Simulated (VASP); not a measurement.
Crystal: Ta2SiO3.

```xyz
6
Lattice="3.8617 0.0000 0.0000 -1.9309 3.3444 0.0000 0.0000 0.0000 6.1138" Properties=species:S:1:pos:R:3 pbc="T T T"
Ta    0.0000    2.2296    4.4185
Ta    0.0000    2.2296    1.6123
Si    0.0000    0.0000    3.3245
O     1.9309    1.1148    2.9554
O     1.9309    1.1148    0.3108
O     0.0000    0.0000    5.7199
```

The cell was generated, and may not be a known phase.

* Program: VASP 6.6.1
* Task: relaxation of cell and atoms
* Functional: PBE
* Potentials or basis: VASP PAW PBE potentials, release 64 (Ta_pv, Si, O)
* Cutoff: 600 eV
* k mesh: 4 × 4 × 2
* Occupations: gaussian, width 0.15 eV
* Spin: no spin polarisation

At the start: pressure -13.9 GPa; volume 13.16 Å³/atom.

How do energy, volume and symmetry change on relaxing?

Over 26 steps the energy falls by 1029.1 meV/atom and the volume is 13.24 Å³/atom (+0.6 %); space group P3m1 (No. 156, to 0.1 Å) before and after.

The path:
| step | energy change (eV) | largest force (eV/Å) | pressure (GPa) | volume (Å³) |
| --- | --- | --- | --- | --- |
| 1 | 0.0000 | 3.8875 | -13.89 | 78.96 |
| 2 | -1.8607 | 2.4118 | 9.37 | 66.60 |
| 3 | -1.8623 | 2.3521 | 11.58 | 65.96 |
| 4 | -2.9063 | 1.8665 | 3.84 | 68.56 |
| 5 | -3.3903 | 2.3594 | 1.30 | 70.68 |
| 6 | -3.6789 | 2.9069 | -0.47 | 74.86 |
| 7 | -4.7697 | 1.8243 | -0.66 | 76.59 |
| 8 | -4.7954 | 1.9551 | 0.89 | 76.90 |
| 9 | -4.8146 | 1.6964 | 0.21 | 76.80 |
| 10 | -5.1167 | 1.2701 | 2.33 | 77.23 |
| 11 | -5.1221 | 1.2531 | 1.79 | 77.18 |
| 12 | -5.4089 | 1.2787 | -1.46 | 79.68 |
| 13 | -5.5470 | 1.4308 | -4.79 | 82.14 |
| 14 | -5.7563 | 1.7209 | -0.99 | 80.72 |
| 15 | -5.8987 | 1.3074 | 4.58 | 78.92 |
| 16 | -6.0247 | 1.1940 | 4.37 | 79.01 |
| 17 | -6.0722 | 1.4725 | 4.18 | 79.05 |
| 18 | -6.1361 | 0.6993 | 0.93 | 80.03 |
| 19 | -6.1430 | 0.4072 | -0.48 | 80.49 |
| 20 | -6.1492 | 0.3427 | -0.54 | 80.44 |
| 21 | -6.1617 | 0.2483 | -0.68 | 80.27 |
| 22 | -6.1572 | 0.8724 | -0.95 | 79.95 |
| 23 | -6.1646 | 0.4838 | -0.81 | 80.15 |
| 24 | -6.1704 | 0.2915 | -0.18 | 79.78 |
| 25 | -6.1724 | 0.0962 | 0.54 | 79.37 |
| 26 | -6.1744 | 0.0491 | 0.18 | 79.44 |

Final structure:
```
Ta Si O
1.0
     3.27388    0.00000    0.00000
    -1.63694    2.83526    0.00000
     0.00000    0.00000    8.55872
Ta Si O
2 1 3
Direct
  0.33333 0.66667 0.85726
  0.33333 0.66667 0.16486
  0.00000 0.00000 0.51283
  0.66667 0.33333 0.52144
  0.66667 0.33333 0.22275
  0.00000 0.00000 0.72086
```

Caveat: the k points lie up to 0.55 Å⁻¹ apart in the final cell; a cell axis changed by over 15 % at a fixed basis, so the end point is rough; the relaxation stopped at a loose force limit of 0.08 eV/Å, so its end isn't a converged minimum.

Run time: the PBE cell relaxation behind this (6 atoms in its input) took 8.7 min (wall time) on one MPI rank of Intel Xeon 8481C. Command: `mpirun -np 1 vasp_std > vasp.out`. The host was shared with other jobs.
